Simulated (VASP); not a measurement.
Input of a VASP 6.6.1 run:

The input INCAR:

```
PREC = Accurate
ENCUT = 520
EDIFF = 1E-6
ISMEAR = 0
SIGMA = 0.1
LREAL = F
LASPH = T
NELM = 60
ALGO = Normal
ISIF = 2
LWAVE = F
LCHARG = F
GGA = PE
NBANDS = 41
```

Contents of KPOINTS:

```
Automatic mesh
0
Gamma
  8 8 14
```

File POSCAR:

```
V2O
1.0
    4.7563197797      0.0000000000      0.0000000000
    0.0000000000      5.0964551767      0.0000000000
    0.0000000000      0.0000000000      2.6231157461
V O
4 2
Direct
    0.2250865550      0.3250118464      0.0000000000
    0.7749134450      0.6749881536      0.0000000000
    0.7250865550      0.1749881536      0.5000000000
    0.2749134450      0.8250118464      0.5000000000
    0.0000000000      0.0000000000      0.0000000000
    0.5000000000      0.5000000000      0.5000000000
```

Potentials or basis: VASP PAW PBE potentials, release 64 (V_sv, O).

Command:

```bash
$ cat potpaw_PBE.64/V_sv/POTCAR potpaw_PBE.64/O/POTCAR > POTCAR
$ mpirun -np 1 vasp_std > vasp.out
```

(1) Predict the band gap on the k mesh.

(2) Predict the largest force.

## Answers

(1) zero (bands 32 and 33 overlap by 0.72 eV).

(2) 0.021 eV/Å.

Caveat: the run has no spin polarisation.

Run time: the PBE single point behind this (6 atoms in its input) took 2.6 min (wall time) on one MPI rank of Intel Xeon 6975P-C (Granite Rapids). The host was shared with other jobs.
